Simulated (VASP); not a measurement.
# FeO (Fm-3m) in VASP: single point with r2SCAN

Aim: the single point of FeO with r2SCAN.

Program: VASP 6.6.1. These are calculated values, not measurements. Logs are shortened: lines on timing, memory, paths and dates and some standing lists are left out, and cuts for length are marked.

### Step 1. The cell of the first run

The structure is cubic, space group Fm-3m (No. 225). Conventional cell: a = 4.332 Å, b = 4.332 Å, c = 4.332 Å, α = 90.00°, β = 90.00°, γ = 90.00°. Within 2.9 Å of Fe (site symmetry m-3m) lie 6 O at 2.17 Å. Within 2.9 Å of O (site symmetry m-3m) lie 6 Fe at 2.17 Å.

### Step 2. Single point, r2SCAN, collinear spin, ferromagnetic start

POSCAR reads:

```
FeO
1.0
    0.0000000000      2.1660000000      2.1660000000
    2.1660000000      0.0000000000      2.1660000000
    2.1660000000      2.1660000000      0.0000000000
Fe O
1 1
Direct
    0.0000000000      0.0000000000      0.0000000000
    0.5000000000      0.5000000000      0.5000000000
```

INCAR.step1 reads:

```
PREC = Accurate
ENCUT = 660
ISMEAR = -1
SIGMA = 0.1
LREAL = False
LASPH = True
NELM = 200
ISPIN = 2
MAGMOM = 4 0
LMAXMIX = 4
NBANDS = 18
GGA = PE
ALGO = Normal
EDIFF = 1E-5
LWAVE = True
LCHARG = False
GGA_COMPAT = False
```

INCAR.step2 reads:

```
PREC = Accurate
ENCUT = 660
EDIFF = 1E-6
ISMEAR = -1
SIGMA = 0.1
LREAL = False
LASPH = True
NELM = 200
ALGO = Normal
ISIF = 2
LWAVE = False
LCHARG = False
ISPIN = 2
MAGMOM = 4 0
LORBIT = 11
LMAXMIX = 4
METAGGA = R2SCAN
LMIXTAU = True
NBANDS = 18
ISTART = 1
GGA_COMPAT = False
```

KPOINTS reads:

```
Automatic mesh
0
Gamma
  9 9 9
```

Potentials or basis: VASP PAW PBE potentials, release 64 (Fe, O).

Started as:

```console
$ cat potpaw_PBE.64/Fe/POTCAR potpaw_PBE.64/O/POTCAR > POTCAR
$ cp INCAR.step1 INCAR
$ mpirun -np 1 vasp_std > vasp.out
$ cp INCAR.step2 INCAR
$ mpirun -np 1 vasp_std > vasp.out
```

OUTCAR:

```text
PREC = Accurate
   ENCUT = 660
   EDIFF = 1E-6
   ISMEAR = -1
   LREAL = False
   LASPH = True
   NELM = 200
   ISIF = 2
   ISPIN = 2
   LORBIT = 11
   METAGGA = R2SCAN
   ISTART = 1

 ion  position               nearest neighbor table
   1  0.000  0.000  0.000-   2 2.17   2 2.17   2 2.17   2 2.17   2 2.17   2 2.17
   2  0.500  0.500  0.500-   1 2.17   1 2.17   1 2.17   1 2.17   1 2.17   1 2.17

  LATTYP: Found a face centered cubic cell.
 ALAT       =     4.3320000000

  Lattice vectors:

 A1 = (   0.0000000000,   2.1660000000,   2.1660000000)
 A2 = (   2.1660000000,   0.0000000000,   2.1660000000)
 A3 = (   2.1660000000,   2.1660000000,   0.0000000000)

Analysis of symmetry for initial positions (statically):
=====================================================================
 Subroutine PRICEL returns:
 Original cell was already a primitive cell.

 Routine SETGRP: Setting up the symmetry group for a
 face centered cubic supercell.

 Subroutine GETGRP returns: Found 48 space group operations
 (whereof 48 operations were pure point group operations)
 out of a pool of 48 trial point group operations.

The static configuration has the point symmetry O_h .

Analysis of symmetry for dynamics (positions and initial velocities):
=====================================================================
 Subroutine PRICEL returns:
 Original cell was already a primitive cell.

 Routine SETGRP: Setting up the symmetry group for a
 face centered cubic supercell.

 Subroutine GETGRP returns: Found 48 space group operations
 (whereof 48 operations were pure point group operations)
 out of a pool of 48 trial point group operations.

The dynamic configuration has the point symmetry O_h .

Analysis of structural, dynamic, and magnetic symmetry:
=====================================================================
 Subroutine PRICEL returns:
 Original cell was already a primitive cell.

 Routine SETGRP: Setting up the symmetry group for a
 face centered cubic supercell.

 Subroutine GETGRP returns: Found 48 space group operations
 (whereof 48 operations were pure point group operations)
 out of a pool of 48 trial point group operations.

The overall configuration has the point symmetry O_h .

 Subroutine INISYM returns: Found 48 space group operations
 (whereof 48 operations are pure point group operations),
 and found     1 'primitive' translations

----------------------------------------------------------------------------------------

                                     Primitive cell

  volume of cell :      20.3238

  direct lattice vectors                    reciprocal lattice vectors
     0.000000000  2.166000000  2.166000000    -0.230840259  0.230840259  0.230840259
     2.166000000  0.000000000  2.166000000     0.230840259 -0.230840259  0.230840259
     2.166000000  2.166000000  0.000000000     0.230840259  0.230840259 -0.230840259

  length of vectors
     3.063186576  3.063186576  3.063186576     0.399827056  0.399827056  0.399827056

  position of ions in fractional coordinates (direct lattice)
     0.000000000  0.000000000  0.000000000
     0.500000000  0.500000000  0.500000000

  ion indices of the primitive-cell ions
   primitive index   ion index
                 1           1
                 2           2

----------------------------------------------------------------------------------------

 KPOINTS: Automatic mesh

Automatic generation of k-mesh.
 Grid dimensions read from file:
 generate k-points for:    9    9    9

 Generating k-lattice:

  Cartesian coordinates                     Fractional coordinates (reciprocal lattice)
    -0.025648918  0.025648918  0.025648918     0.111111111  0.000000000  0.000000000
     0.025648918 -0.025648918  0.025648918     0.000000000  0.111111111  0.000000000
     0.025648918  0.025648918 -0.025648918     0.000000000  0.000000000  0.111111111

  Length of vectors
     0.044425228  0.044425228  0.044425228

  Shift w.r.t. Gamma in fractional coordinates (k-lattice)
     0.000000000  0.000000000  0.000000000

 Subroutine IBZKPT returns following result:
 ===========================================

 Found     35 irreducible k-points:

 Following reciprocal coordinates:
            Coordinates               Weight
  0.000000  0.000000  0.000000      1.000000
  0.111111  0.000000  0.000000      8.000000
  0.222222  0.000000  0.000000      8.000000
  0.333333  0.000000  0.000000      8.000000
  0.444444  0.000000  0.000000      8.000000
  0.111111  0.111111  0.000000      6.000000
[... 16 lines left out ...]
 -0.333333  0.333333  0.000000     12.000000
  0.444444  0.444444  0.000000      6.000000
 [... further k-points ...]
   k-points           NKPTS =     35   k-points in BZ     NKDIM =     35   number of bands    NBANDS=     18
   number of dos      NEDOS =    301   number of ions     NIONS =      2
   total plane-waves  NPLWV =  21952
   dimension x,y,z NGX =    28 NGY =   28 NGZ =   28
   dimension x,y,z NGXF=    56 NGYF=   56 NGZF=   56
   ions per type =               1   1
   NGX,Y,Z   is equivalent  to a cutoff of  15.20, 15.20, 15.20 a.u.
   NGXF,Y,Z  is equivalent  to a cutoff of  30.39, 30.39, 30.39 a.u.
 SYSTEM =  unknown system
   PREC   = accura    normal or accurate (medium, high low for compatibility)
   ISTART =      1    job   : 0-new  1-cont  2-samecut
   ICHARG =      0    charge: 1-file 2-atom 10-const
   ISPIN  =      2    spin polarized calculation?
   LNONCOLLINEAR =      F non collinear calculations
   LSORBIT =      F    spin-orbit coupling
   LASPH  =      T    aspherical Exc in radial PAW
   ENCUT  =  660.0 eV  48.51 Ry    6.96 a.u.   6.42  6.42  6.42*2*pi/ulx,y,z
   NELM   =    200;   NELMIN=  2; NELMDL=  0     # of ELM steps
   EDIFF  = 0.1E-05   stopping-criterion for ELM
   LREAL  =      F    real-space projection
   EDIFFG = 0.1E-04   stopping-criterion for IOM
   NSW    =      0    number of steps for IOM
   IBRION =     -1    ionic relax: 0-MD 1-quasi-New 2-CG
   NFREE  =      0    steps in history (QN), initial steepest desc. (CG)
   ISIF   =      2    stress and relaxation
   ISYM   =      2    0-nonsym 1-usesym 2-fastsym
   POTIM  = 0.5000    time-step for ionic-motion
   TEBEG  =    0.0;   TEEND  =   0.0 temperature during run
   PSTRESS=    0.0 pullay stress
   NELECT =      14.0000    total number of electrons
   NUPDOWN=      -1.0000    fix difference up-down
   EMIN   =  10.00;   EMAX   =-10.00  energy-range for DOS
   EFERMI =   0.00;   METHOD = LEGACY
   ISMEAR =    -1;   SIGMA  =   0.10  broadening in eV -4-tet -1-fermi 0-gaus
   EFERMI_NEDOS =   21; number of points for ismear=-14 and -15
   IALGO  =     38    algorithm
   IMIX   =      4    mixing-type and parameters
     AMIX     =   0.40;   BMIX     =  1.00
     AMIX_MAG =   1.60;   BMIX_MAG =  1.00
  volume/ion in A,a.u.               =      10.16        68.58
  Fermi-wavevector in a.u.,A,eV,Ry     =   1.445825  2.732213 28.441753  2.090410
  Thomas-Fermi vector in A             =   2.563963
   LORBIT       =     11    0 simple, 1 ext, 2 COOP (PROOUT), +10 PAW based schemes
   METAGGA = R2SCAN    functional components
   LHFCALC =     F    Hartree Fock is set to
   AEXX    =    0.0000 exact exchange contribution
   IVDW    =     0    specifies the selected vdW correction
   LEPSILON=     F    determine dielectric tensor
   LRPA    =     F    only Hartree local field effects (RPA)
 spin polarized calculation
  energy-cutoff  :      660.00
  volume of cell :       20.32
 maximum number of plane-waves:       797
 NGX is ok and might be reduce to    28

 number of electron      14.0000000 magnetization       4.0019859

 Free energy of the ion-electron system (eV)
  ---------------------------------------------------
  ext. energy  EPLUGINS =         0.00000000
  ---------------------------------------------------
  free energy    TOTEN  =       -22.82574256 eV

  energy without entropy =      -22.78088102  energy(sigma->0) =      -22.80331179

 E-fermi :   6.3796     XC(G=0): -12.6854

 val. band max:        6.3699889762   @ k =   0.2222   0.1111   0.0000
 cond. band min:       6.5076992425   @ k =   0.3333   0.0000   0.0000
 fundamental gap:      0.1377102663
 Fermi energy:         6.3795828414

 spin component 1

 k-point     1 :       0.0000    0.0000    0.0000
  band No.  band energies     occupation
      1     -15.7994      1.00000
      2       1.5346      1.00000
      3       1.5346      1.00000
      4       1.5346      1.00000
      5       1.6029      1.00000
      6       1.6030      1.00000
[... 10 lines left out ...]
     17      27.1984      0.00000
     18      30.2275      0.00000

 k-point     2 :       0.1111    0.0000    0.0000
  band No.  band energies     occupation
      1     -15.6873      1.00000
      2       0.6880      1.00000
      3       0.7384      1.00000
      4       0.7384      1.00000
      5       1.6218      1.00000
      6       1.6218      1.00000
[... 10 lines left out ...]
     17      28.5569      0.00000
     18      32.0812      0.00000

 k-point     3 :       0.2222    0.0000    0.0000
  band No.  band energies     occupation
      1     -15.3896      1.00000
      2      -0.7823      1.00000
      3      -0.1136      1.00000
      4      -0.1136      1.00000
      5       1.8280      1.00000
      6       1.8280      1.00000
[... 412 lines left out ...]
 k-point    23 :      -0.3333    0.3333    0.0000
  band No.  band energies     occupation
      1     -14.6767      1.00000
      2      -1.7655      1.00000
      3      -1.1301      1.00000
      4      -0.7426      1.00000
      5       1.9874      1.00000
      6       2.3011      1.00000
[... 10 lines left out ...]
     17      34.1445      0.00000
     18      35.8964      0.00000

 k-point    24 :       0.4444    0.4444    0.0000
  band No.  band energies     occupation
      1     -14.7841      1.00000
      2      -1.6102      1.00000
      3       0.7570      1.00000
      4       0.7698      1.00000
      5       0.7698      1.00000
      6       1.9400      1.00000
[... 10 lines left out ...]
     17      36.4063      0.00000
     18      36.4063      0.00000

 [... further k-points ...]

 spin component 2

 k-point     1 :       0.0000    0.0000    0.0000
  band No.  band energies     occupation
      1     -15.2626      1.00000
      2       2.5990      1.00000
      3       2.5990      1.00000
      4       2.5990      1.00000
      5       5.6664      0.99920
      6       5.6665      0.99920
[... 10 lines left out ...]
     17      29.3092      0.00000
     18      31.6594      0.00000

 k-point     2 :       0.1111    0.0000    0.0000
  band No.  band energies     occupation
      1     -15.1445      1.00000
      2       1.7342      1.00000
      3       2.2970      1.00000
      4       2.2970      1.00000
      5       5.8093      0.99668
      6       5.8143      0.99651
[... 10 lines left out ...]
     17      30.3686      0.00000
     18      33.7676      0.00000

 k-point     3 :       0.2222    0.0000    0.0000
  band No.  band energies     occupation
      1     -14.8304      1.00000
      2       0.1699      1.00000
      3       1.6893      1.00000
      4       1.6893      1.00000
      5       6.0856      0.94980
      6       6.1499      0.90860
[... 412 lines left out ...]
 k-point    23 :      -0.3333    0.3333    0.0000
  band No.  band energies     occupation
      1     -14.0404      1.00000
      2      -0.7883      1.00000
      3      -0.3626      1.00000
      4       0.9199      1.00000
      5       6.1519      0.90695
      6       6.8300      0.01094
[... 10 lines left out ...]
     17      35.2327      0.00000
     18      37.1144      0.00000

 k-point    24 :       0.4444    0.4444    0.0000
  band No.  band energies     occupation
      1     -14.1332      1.00000
      2      -1.0649      1.00000
      3       1.4098      1.00000
      4       1.4098      1.00000
      5       4.3287      1.00000
      6       7.1454      0.00047
[... 10 lines left out ...]
     17      36.7561      0.00000
     18      36.7561      0.00000

 [... further k-points ...]

------------------------ aborting loop because EDIFF is reached ----------------------------------------

  FORCE on cell =-STRESS in cart. coord.  units (eV):
  Direction    XX          YY          ZZ          XY          YZ          ZX
  --------------------------------------------------------------------------------------
  -------------------------------------------------------------------------------------
  Total       -1.1044271     -1.1044271     -1.1044271      0.0000000      0.0000000      0.0000000
  in kB      -87.0647380    -87.0647380    -87.0647380      0.0000000      0.0000000      0.0000000
  external PRESSURE =     -87.0647380 kB  Pullay stress =       0.0000000 kB

 VOLUME and BASIS-vectors are now :
 -----------------------------------------------------------------------------
  energy-cutoff  :      660.00
  volume of cell :       20.32
      direct lattice vectors                 reciprocal lattice vectors
     0.000000000  2.166000000  2.166000000    -0.230840259  0.230840259  0.230840259
     2.166000000  0.000000000  2.166000000     0.230840259 -0.230840259  0.230840259
     2.166000000  2.166000000  0.000000000     0.230840259  0.230840259 -0.230840259

 POSITION                                       TOTAL-FORCE (eV/Angst)
 -----------------------------------------------------------------------------------
      0.00000      0.00000      0.00000         0.000000     -0.000000      0.000000
      2.16600      2.16600      2.16600        -0.000000      0.000000     -0.000000
 -----------------------------------------------------------------------------------
    total drift:                                0.000000      0.000000      0.000000

  FREE ENERGIE OF THE ION-ELECTRON SYSTEM (eV)
  ---------------------------------------------------
  free  energy   TOTEN  =       -22.8257425565 eV

  energy  without entropy=      -22.7808810155  energy(sigma->0) =      -22.80331179

 total charge

# of ion       s       p       d       tot
------------------------------------------
    1        0.275   0.350   6.055   6.680
    2        1.553   3.475   0.000   5.028
--------------------------------------------------
tot          1.828   3.825   6.055  11.708

 magnetization (x)

# of ion       s       p       d       tot
------------------------------------------
    1        0.028   0.017   3.641   3.686
    2        0.030   0.245   0.000   0.275
--------------------------------------------------
tot          0.059   0.262   3.641   3.962
```

Wall time 2.5 min (1 thread of Intel Xeon (Emerald Rapids), shared host); peak memory 0.2 GiB.

Results:

- Free energy: -22.8257 eV
- Pressure: -8.7 GPa
- Band gap on the k mesh: zero (filled and empty bands overlap)
- Net moment: 4.00 μB per cell
- Site moments: Fe +3.69; O +0.28 μB
- Valence electrons inside the program's atomic spheres: Fe 6.68; O 5.03

Levels at points of the mesh, in eV from the Fermi level:
Spin up:
```
           k point  band 5  band 6  band 7  band 8  band 9  band 10  band 11  band 12  band 13  band 14
(0.00, 0.00, 0.00)   -4.78   -4.78   -4.43   -4.43   -4.43    -0.10    15.63    16.99    16.99    16.99
```
Spin down:
```csv
k point,band 3,band 4,band 5,band 6,band 7,band 8
"(0.00, 0.00, 0.00)",-3.78,-3.78,-0.71,-0.71,-0.71,0.62
```

Caveat: the cell stands under tension; the PAW data sets were made with another functional, which shifts forces and pressure a little; a cell with one magnetic atom can't hold antiferromagnetic order, which such compounds often take; semilocal functionals often make such compounds metallic where correlation or magnetic order opens a gap, which also shifts bond lengths.

The gap in the log of VASP goes by the Fermi energy; the results here count the filled bands.